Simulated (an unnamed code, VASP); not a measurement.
# Two plane-wave programs on C

```
C
1.0
     2.45687    0.00000    0.00000
    -1.22843    2.12771    0.00000
     0.00000    0.00000   20.98046
C
2
Cartesian
  2.4569 0.0000 14.1650
  0.0000 1.4185 14.1632
```

Alike in both runs: task single point; functional PBEsol; dispersion D4; k mesh 15 × 15 × 1; occupations gaussian, width 0.04 eV; no spin polarisation.

|  | VASP | unnamed code |
| --- | --- | --- |
| version | VASP 6.6.1 | unnamed code |
| potentials or method | VASP PAW PBE potentials, release 64 (C) | scalar-relativistic, plane waves, PAW |
| plane-wave cutoff (eV) | 520 | 420 |
| valence electrons in the cell | 8 | 8 |

|  | VASP | unnamed code | unnamed code less VASP |
| --- | --- | --- | --- |
| gap on the k mesh at the Fermi level (eV) | none | none | - |
| rms of the force components (eV/Å) | 0.018 | 0.018 | +0.0001 |

VASP's potentials were made for PBE, not for PBEsol, and the unnamed code warns of the same on its side. Atom by atom the forces differ by 0.000 eV/Å (rms over components). A gap of «none» marks a metal or a gap that the smearing closes. The unnamed code's warnings: xc potential rough in thin density.

Cost of the runs:

- unnamed code: 0.89 s of wall time on 4 threads of an Intel Xeon 6975P-C (Granite Rapids), started by `dft run input.yaml --threads 4 --pin off --max-ram 10240MiB --backend cpu --events-out ev --progress --plain --runs-dir out`.

Each time is that of a single run on a shared host, so it is rough. A time includes anything else that the run computed. The unnamed code was a development build. These times show the scale of the cost.
